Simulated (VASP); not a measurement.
Write the native input for VASP 6.6.1 that does the following.

| Property | Result |
| --- | --- |
| Task | single point |
| Functional | PBE |
| Dispersion | D3(BJ) |
| Potentials or basis | VASP PAW PBE potentials, release 64 (Be, H, F) |
| Cutoff | 600 eV |
| k mesh | 9 × 9 × 9 |
| Occupations | gaussian, width 0.1 eV |
| Spin | no spin polarisation |
| Dipole correction | no |
| Further INCAR settings | ALGO = Normal; EDIFF = 1e-06; NBANDS = 12 |

The structure of BeHF lies in POSCAR:

```
BeHF
1.0
    1.2285115162      0.7092814564      4.5137990106
   -1.2285115162      0.7092814564      4.5137990106
    0.0000000000     -1.4185629074      4.5137990115
Be H F
1 1 1
Direct
    0.4165472538      0.4165472538      0.4165472538
    0.0082927505      0.0082927505      0.0082927505
    0.1591890257      0.1591890257      0.1591890257
```

These files were run (other wordings do the same):

INCAR

```
PREC = Accurate
ENCUT = 600
EDIFF = 1E-6
ISMEAR = 0
SIGMA = 0.1
LREAL = False
LASPH = True
NELM = 120
ALGO = Normal
ISIF = 2
LWAVE = False
LCHARG = True
GGA = PE
IVDW = 12
LELF = True
LVHAR = True
NBANDS = 12
GGA_COMPAT = False
```

KPOINTS

```
Automatic mesh
0
Gamma
  9 9 9
```

Potentials or basis: VASP PAW PBE potentials, release 64 (Be, H, F).

Run with:

```sh
$ cat potpaw_PBE.64/Be/POTCAR potpaw_PBE.64/H/POTCAR potpaw_PBE.64/F/POTCAR > POTCAR
$ mpirun -np 1 vasp_std > vasp.out
```

Results of the run:

```
Pressure                   : 0.1 GPa
Largest force              : 0.049 eV/Å
Band gap on the k mesh     : 2.70 eV (least direct gap 3.42 eV)
Dispersion energy per atom : -0.105 eV
```

Wall time 61 s on 1 thread of Intel Xeon 8481C, with other jobs on the host, peak memory 0.25 GiB.
